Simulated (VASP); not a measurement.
Crystal: Mn.

```
Mn
1.0
     2.48365    0.00000    0.00000
    -1.24182    2.15090    0.00000
     0.00000    0.00000    4.02620
Mn
2
Direct
  0.66667 0.33333 0.75000
  0.33333 0.66667 0.25000
```

| Item | Value |
| --- | --- |
| Program | VASP 6.6.1 |
| Task | relaxation of cell and atoms |
| Functional | PBE |
| Dispersion | D3(BJ) |
| Potentials or basis | VASP PAW PBE potentials, release 64 (Mn_pv) |
| Cutoff | 600 eV |
| k mesh | 21 × 21 × 10 |
| Occupations | gaussian, width 0.1 eV |
| Spin | no spin polarisation |

At the start: pressure -7.3 GPa; volume 10.75 Å³/atom.

Question: How do energy, volume and symmetry change on relaxing?

Answer: Over 9 steps the energy falls by 6.4 meV/atom and the volume is 10.48 Å³/atom (-2.5 %); space group P6_3/mmc (No. 194, to 0.05 Å).

Step by step:
| step | energy change (eV) | largest force (eV/Å) | pressure (GPa) | volume (Å³) |
| --- | --- | --- | --- | --- |
| 1 | 0.0000 | 0.0000 | -7.31 | 21.51 |
| 2 | 0.0296 | 0.0000 | 15.04 | 20.02 |
| 3 | -0.0127 | 0.0000 | 0.06 | 20.97 |
| 4 | -0.0127 | 0.0000 | -0.13 | 20.98 |
| 5 | -0.0127 | 0.0000 | -0.25 | 20.98 |
| 6 | -0.0127 | 0.0000 | -0.25 | 20.98 |
| 7 | -0.0127 | 0.0000 | 0.45 | 20.94 |
| 8 | -0.0128 | 0.0000 | 0.16 | 20.96 |
| 9 | -0.0128 | 0.0000 | -0.05 | 20.97 |

Final structure:
```cif
data_structure
_symmetry_space_group_name_H-M 'P 1'
_symmetry_Int_Tables_number 1
_cell_length_a 2.4646
_cell_length_b 2.4646
_cell_length_c 3.9854
_cell_angle_alpha 90.000
_cell_angle_beta 90.000
_cell_angle_gamma 120.000
_cell_volume 20.97
loop_
_atom_site_label
_atom_site_type_symbol
_atom_site_fract_x
_atom_site_fract_y
_atom_site_fract_z
_atom_site_occupancy
Mn1 Mn 0.66667 0.33333 0.75000 1
Mn2 Mn 0.33333 0.66667 0.25000 1
```

Caveat: the run has no spin polarisation; pairwise dispersion overbinds metals, which lowers pressure and volume.

Time and hardware: the PBE+D3(BJ) cell relaxation behind this (2 atoms in its input) took 6.2 min on one MPI rank of Intel Xeon 6975P-C. The command was `mpirun -np 1 vasp_std > vasp.out`. The host was shared, so the time is rough.
